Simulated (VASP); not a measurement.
# Bi (Fm-3m) in VASP: relaxation of cell and atoms with PBEsol

Aim: the relaxation of cell and atoms of Bi with PBEsol.

Program: VASP 6.6.1. These are calculated values, not measurements. Logs are shortened: lines on timing, memory, paths and dates and some standing lists are left out, and cuts for length are marked.

## (1) The cell of the first run

Symmetry: Fm-3m, No. 225, cubic system. Conventional cell: a = 4.940 Å, b = 4.940 Å, c = 4.940 Å, α = 90.00°, β = 90.00°, γ = 90.00°. Bi (site symmetry m-3m) has 12 Bi at 3.49 Å within 4.6 Å.

This isn't the form of Bi at room conditions, which is rhombohedral.

## (2) Relaxation of cell and atoms, PBEsol

Contents of INCAR:

```
PREC = Accurate
ENCUT = 600
EDIFF = 1E-6
ISMEAR = 0
SIGMA = 0.1
LREAL = F
LASPH = T
NELM = 100
ALGO = Normal
ISIF = 3
LWAVE = F
LCHARG = F
GGA = PS
IBRION = 2
NSW = 80
EDIFFG = -0.01
```

Contents of KPOINTS:

```
Automatic mesh
0
Gamma
  14 14 14
```

Contents of POSCAR:

```
Bi
1.0
    0.0000000000      2.4702106607      2.4702106607
    2.4702106607      0.0000000000      2.4702106607
    2.4702106607      2.4702106607      0.0000000000
Bi
1
Direct
    0.0000000000      0.0000000000      0.0000000000
```

Potentials or basis: VASP PAW PBE potentials, release 64 (Bi_d).

Run with:

```
> cat potpaw_PBE.64/Bi_d/POTCAR > POTCAR
> mpirun -np 1 vasp_std > vasp.out
```

OUTCAR:

```text
PREC = Accurate
   ENCUT = 600
   EDIFF = 1E-6
   ISMEAR = 0
   LREAL = F
   LASPH = T
   NELM = 100
   ISIF = 3
   GGA = PS
   IBRION = 2
   NSW = 80
   EDIFFG = -0.01

 ion  position               nearest neighbor table
   1  0.000  0.000  0.000-

  LATTYP: Found a face centered cubic cell.
 ALAT       =     4.9404213214

  Lattice vectors:

 A1 = (   0.0000000000,   2.4702106607,   2.4702106607)
 A2 = (   2.4702106607,   0.0000000000,   2.4702106607)
 A3 = (   2.4702106607,   2.4702106607,   0.0000000000)

Analysis of symmetry for initial positions (statically):
=====================================================================
 Subroutine PRICEL returns:
 Original cell was already a primitive cell.

 Routine SETGRP: Setting up the symmetry group for a
 face centered cubic supercell.

 Subroutine GETGRP returns: Found 48 space group operations
 (whereof 48 operations were pure point group operations)
 out of a pool of 48 trial point group operations.

The static configuration has the point symmetry O_h .

Analysis of symmetry for dynamics (positions and initial velocities):
=====================================================================
 Subroutine PRICEL returns:
 Original cell was already a primitive cell.

 Routine SETGRP: Setting up the symmetry group for a
 face centered cubic supercell.

 Subroutine GETGRP returns: Found 48 space group operations
 (whereof 48 operations were pure point group operations)
 out of a pool of 48 trial point group operations.

The dynamic configuration has the point symmetry O_h .

 Subroutine INISYM returns: Found 48 space group operations
 (whereof 48 operations are pure point group operations),
 and found     1 'primitive' translations

----------------------------------------------------------------------------------------

                                     Primitive cell

  volume of cell :      30.1462

  direct lattice vectors                    reciprocal lattice vectors
     0.000000000  2.470210661  2.470210661    -0.202411887  0.202411887  0.202411887
     2.470210661  0.000000000  2.470210661     0.202411887 -0.202411887  0.202411887
     2.470210661  2.470210661  0.000000000     0.202411887  0.202411887 -0.202411887

  length of vectors
     3.493405418  3.493405418  3.493405418     0.350587672  0.350587672  0.350587672

  position of ions in fractional coordinates (direct lattice)
     0.000000000  0.000000000  0.000000000

  ion indices of the primitive-cell ions
   primitive index   ion index
                 1           1

----------------------------------------------------------------------------------------

 KPOINTS: Automatic mesh

Automatic generation of k-mesh.
 Grid dimensions read from file:
 generate k-points for:   14   14   14

 Generating k-lattice:

  Cartesian coordinates                     Fractional coordinates (reciprocal lattice)
    -0.014457992  0.014457992  0.014457992     0.071428571  0.000000000  0.000000000
     0.014457992 -0.014457992  0.014457992     0.000000000  0.071428571  0.000000000
     0.014457992  0.014457992 -0.014457992     0.000000000  0.000000000  0.071428571

  Length of vectors
     0.025041977  0.025041977  0.025041977

  Shift w.r.t. Gamma in fractional coordinates (k-lattice)
     0.000000000  0.000000000  0.000000000

 Subroutine IBZKPT returns following result:
 ===========================================

 Found    104 irreducible k-points:

 Following reciprocal coordinates:
            Coordinates               Weight
  0.000000  0.000000  0.000000      1.000000
  0.071429  0.000000  0.000000      8.000000
  0.142857  0.000000  0.000000      8.000000
  0.214286  0.000000  0.000000      8.000000
  0.285714  0.000000  0.000000      8.000000
  0.357143  0.000000  0.000000      8.000000
[... 16 lines left out ...]
  0.214286  0.142857  0.000000     24.000000
  0.285714  0.142857  0.000000     24.000000
 [... further k-points ...]
   k-points           NKPTS =    104   k-points in BZ     NKDIM =    104   number of bands    NBANDS=     11
   number of dos      NEDOS =    301   number of ions     NIONS =      1
   total plane-waves  NPLWV =  21952
   dimension x,y,z NGX =    28 NGY =   28 NGZ =   28
   dimension x,y,z NGXF=    56 NGYF=   56 NGZF=   56
   ions per type =               1
   NGX,Y,Z   is equivalent  to a cutoff of  13.32, 13.32, 13.32 a.u.
   NGXF,Y,Z  is equivalent  to a cutoff of  26.65, 26.65, 26.65 a.u.
 SYSTEM =  unknown system
   PREC   = accura    normal or accurate (medium, high low for compatibility)
   ISTART =      0    job   : 0-new  1-cont  2-samecut
   ICHARG =      2    charge: 1-file 2-atom 10-const
   ISPIN  =      1    spin polarized calculation?
   LNONCOLLINEAR =      F non collinear calculations
   LSORBIT =      F    spin-orbit coupling
   LASPH  =      T    aspherical Exc in radial PAW
   ENCUT  =  600.0 eV  44.10 Ry    6.64 a.u.   6.98  6.98  6.98*2*pi/ulx,y,z
   NELM   =    100;   NELMIN=  2; NELMDL= -5     # of ELM steps
   EDIFF  = 0.1E-05   stopping-criterion for ELM
   LREAL  =      F    real-space projection
   EDIFFG = -.1E-01   stopping-criterion for IOM
   NSW    =     80    number of steps for IOM
   IBRION =      2    ionic relax: 0-MD 1-quasi-New 2-CG
   NFREE  =      1    steps in history (QN), initial steepest desc. (CG)
   ISIF   =      3    stress and relaxation
   ISYM   =      2    0-nonsym 1-usesym 2-fastsym
   POTIM  = 0.5000    time-step for ionic-motion
   TEBEG  =    0.0;   TEEND  =   0.0 temperature during run
   PSTRESS=    0.0 pullay stress
   NELECT =      15.0000    total number of electrons
   NUPDOWN=      -1.0000    fix difference up-down
   EMIN   =  10.00;   EMAX   =-10.00  energy-range for DOS
   EFERMI =   0.00;   METHOD = LEGACY
   ISMEAR =     0;   SIGMA  =   0.10  broadening in eV -4-tet -1-fermi 0-gaus
   EFERMI_NEDOS =   21; number of points for ismear=-14 and -15
   IALGO  =     38    algorithm
   IMIX   =      4    mixing-type and parameters
     AMIX     =   0.40;   BMIX     =  1.00
     AMIX_MAG =   1.60;   BMIX_MAG =  1.00
  volume/ion in A,a.u.               =      30.15       203.44
  Fermi-wavevector in a.u.,A,eV,Ry     =   1.297263  2.451471 22.897115  1.682890
  Thomas-Fermi vector in A             =   2.428666
   LORBIT       =      0    0 simple, 1 ext, 2 COOP (PROOUT), +10 PAW based schemes
   GGA     = PS    functional components
   LHFCALC =     F    Hartree Fock is set to
   AEXX    =    0.0000 exact exchange contribution
   IVDW    =     0    specifies the selected vdW correction
   LEPSILON=     F    determine dielectric tensor
   LRPA    =     F    only Hartree local field effects (RPA)
 conjugate gradient relaxation of ions
 non-spin polarized calculation
 Gauss-broadening in eV      SIGMA  =   0.10
  energy-cutoff  :      600.00
  volume of cell :       30.15
 maximum number of plane-waves:      1020
   NGX = 13   NGY = 13   NGZ = 13

--------------------------------------- Ionic step        1  -------------------------------------------

 number of electron      15.0000002 magnetization

 Free energy of the ion-electron system (eV)
  ---------------------------------------------------
  ext. energy  EPLUGINS =         0.00000000
  ---------------------------------------------------
  free energy    TOTEN  =        -4.15839975 eV

  energy without entropy =       -4.15483225  energy(sigma->0) =       -4.15661600

------------------------ aborting loop because EDIFF is reached ----------------------------------------

  FORCE on cell =-STRESS in cart. coord.  units (eV):
  Direction    XX          YY          ZZ          XY          YZ          ZX
  --------------------------------------------------------------------------------------
  -------------------------------------------------------------------------------------
  Total        0.0407314      0.0407314      0.0407314      0.0000000     -0.0000000      0.0000000
  in kB        2.1647518      2.1647518      2.1647518      0.0000000     -0.0000000      0.0000000
  external PRESSURE =       2.1647518 kB  Pullay stress =       0.0000000 kB
[... 55 lines left out ...]
  energy  without entropy=       -4.1548349492  energy(sigma->0) =       -4.15662906

--------------------------------------- Ionic step        3  -------------------------------------------

 number of electron      15.0000002 magnetization

 Free energy of the ion-electron system (eV)
  ---------------------------------------------------
  ext. energy  EPLUGINS =         0.00000000
  ---------------------------------------------------
  free energy    TOTEN  =        -4.15846110 eV

  energy without entropy =       -4.15488442  energy(sigma->0) =       -4.15667276

 E-fermi :   8.2355     XC(G=0): -10.5777

 val. band max:        8.1825559179   @ k =   0.4286   0.2857   0.1429
 cond. band min:       8.3213785470   @ k =  -0.4286   0.4286   0.0714
 fundamental gap:      0.1388226291
 Fermi energy:         8.2354901129

 k-point     1 :       0.0000    0.0000    0.0000
  band No.  band energies     occupation
      1     -14.8393      2.00000
      2     -14.8393      2.00000
      3     -14.8393      2.00000
      4     -14.7606      2.00000
      5     -14.7606      2.00000
      6      -5.6296      2.00000
      7      13.3242      0.00000
      8      13.3242      0.00000
      9      13.3242      0.00000
     10      17.2419      0.00000
     11      17.3428      0.00000
[... 309 lines left out ...]
 k-point    24 :       0.2857    0.1429    0.0000
  band No.  band energies     occupation
      1     -14.8574      2.00000
      2     -14.8028      2.00000
      3     -14.7882      2.00000
      4     -14.7611      2.00000
      5     -14.7182      2.00000
      6      -4.3275      2.00000
      7       7.4884      2.00000
      8      10.9679      0.00000
      9      11.0862      0.00000
     10      15.5017      0.00000
     11      16.9484      0.00000

 [... further k-points ...]
[... 5 lines left out ...]
  --------------------------------------------------------------------------------------
  -------------------------------------------------------------------------------------
  Total        0.0032760      0.0032760      0.0032760     -0.0000000     -0.0000000      0.0000000
  in kB        0.1735346      0.1735346      0.1735346     -0.0000000     -0.0000000      0.0000000
  external PRESSURE =       0.1735346 kB  Pullay stress =       0.0000000 kB
[... 16 lines left out ...]
  FREE ENERGIE OF THE ION-ELECTRON SYSTEM (eV)
  ---------------------------------------------------
  free  energy   TOTEN  =        -4.1584611042 eV

  energy  without entropy=       -4.1548844161  energy(sigma->0) =       -4.15667276

 reached required accuracy - stopping structural energy minimisation
```

Run time: 1.8 min. Hardware: 1 thread of Intel Xeon 8259CL, shared host; peak memory 0.19 GiB.

What came out:

```yaml
Free_energy: -4.1585 eV
Relaxed_volume: 30.25 Å³/atom
Relaxed_cell: a = 3.497 Å, b = 3.497 Å, c = 3.497 Å, α = 60.00°, β = 60.00°, γ = 60.00°
Space_group_after_relaxing_to_0.1_Å: Fm-3m (No. 225)
Energy_gained_by_relaxing: 0.1 meV/atom
Ionic_steps: 3
Pressure_after_relaxing: 0.0 GPa
Band_gap_on_the_k_mesh: zero (an odd number of electrons rules out a gap without spin polarisation)
```

Final structure:
```xyz
1
Lattice="0.0000 2.4729 2.4729 2.4729 0.0000 2.4729 2.4729 2.4729 0.0000" Properties=species:S:1:pos:R:3 pbc="T T T"
Bi    0.0000    0.0000    0.0000
```

Caveat: the PAW data sets were made with another functional, which shifts forces and pressure a little; spin-orbit coupling is left out, which moves the levels of the heavy elements.

The gap in the log of VASP goes by the Fermi energy; the results here count the filled bands.